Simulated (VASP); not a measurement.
Input of a VASP 6.6.1 run:

Contents of INCAR:

```
PREC     = Accurate       # precision mode
ENCUT    = 520            # plane-wave cutoff, eV
EDIFF    = 1E-8           # SCF threshold, eV
ISMEAR   = 0              # smearing method
SIGMA    = 0.05           # smearing width, eV
LREAL    = False          # projectors in reciprocal space
LASPH    = True           # aspherical terms in the spheres
NELM     = 80             # most SCF steps
ALGO     = Normal         # electronic algorithm
ISIF     = 2              # what is computed and relaxed
LWAVE    = False          # write WAVECAR
LCHARG   = False          # write CHGCAR
GGA      = PS             # functional
IBRION   = 8              # ionic algorithm
NSW      = 1              # ionic steps
```

KPOINTS

```
Automatic mesh
0
Gamma
  5 5 5
```

File POSCAR:

```
K3Cd
1.0
    5.9529040000      0.0000000000      0.0000000000
    0.0000000000      5.9529040000      0.0000000000
    0.0000000000      0.0000000000      5.9529040000
K Cd
3 1
Direct
    0.0000000000      0.5000000000      0.5000000000
    0.5000000000      0.0000000000      0.5000000000
    0.5000000000      0.5000000000      0.0000000000
    0.0000000000      0.0000000000      0.0000000000
```

Potentials or basis: VASP PAW PBE potentials, release 64 (K_sv, Cd).

Run with:

```console
$ cat potpaw_PBE.64/K_sv/POTCAR potpaw_PBE.64/Cd/POTCAR > POTCAR
$ mpirun -np 1 vasp_std > vasp.out
```

**Question.** What does it give for the highest phonon frequency at Γ?

**Answer.** 103 cm⁻¹.

Phonon frequencies in cm⁻¹ (negative: imaginary):
```tsv
q point	frequencies
(0.000, 0.000, 0.000)	-2 -2 -2 33 33 33 46 46 46 103 103 103
```

Cost: the PBEsol phonon run behind this took 16 min on one MPI rank of Intel Xeon (Emerald Rapids). The host was shared, so the time is rough.
